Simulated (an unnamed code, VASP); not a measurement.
# MgZn2O3: VASP beside the unnamed code

```
CELL_PARAMETERS angstrom
-1.63758 1.63758 6.86306
1.63758 -1.63758 6.86306
1.63758 1.63758 -6.86306
ATOMIC_POSITIONS crystal
Mg 0.50000 0.50000 0.00000
Zn 0.83387 0.83387 0.00000
Zn 0.16613 0.16613 0.00000
O 0.41819 0.91819 0.50000
O 0.08181 0.58181 0.50000
O 0.75000 0.25000 0.50000
```

Alike in both runs: functional PBE; k mesh 12 × 12 × 12; occupations gaussian, width 0.02 eV; no spin polarisation.

The unnamed code relaxed the structure, and its values are those at the end. VASP's run is a single point on that final structure, the one shown.

|  | VASP | unnamed code |
| --- | --- | --- |
| version | VASP 6.6.1 | unnamed code |
| potentials or method | VASP PAW PBE potentials, release 64 (Mg, Zn, O) | scalar-relativistic, plane waves, PAW |
| plane-wave cutoff (eV) | 520 | 420 |
| valence electrons in the cell | 44 | 52 |

VASP gave:

* gap on the k mesh at the Fermi level (eV): 1.40
* least direct gap on the mesh (eV): 1.40
* pressure (GPa): 0.4
* rms of the force components (eV/Å): 0.024

Problem. What did the unnamed code give for the same quantities?

Solution. gap on the k mesh at the Fermi level (eV): 1.41; least direct gap on the mesh (eV): 1.41; pressure (GPa): 0.0; rms of the force components (eV/Å): 0.001.

VASP's potentials hold 44 valence electrons a cell and the unnamed code's 52, so a difference there can come from the potentials and not from the codes.

Time and hardware:

|  | VASP | unnamed code |
| --- | --- | --- |
| wall time | not given | 8.3 min |
| run on | 1 core | 1 thread |
| processor | Intel Xeon Platinum 8259CL (Skylake/Cascade Lake) | Intel Xeon at 2.5 GHz (Skylake/Cascade Lake) |
| launch command | `mpirun -np 1 vasp_std > vasp.out` | `dft run input.yaml --threads 1 --pin off --max-ram 2560MiB --backend cpu --events-out ev --progress --plain --runs-dir out` |

Each time is that of a single run on a host shared with other jobs, which can slow it. The unnamed code's time covers its whole relaxation, of 6 steps. The unnamed code was a development build.
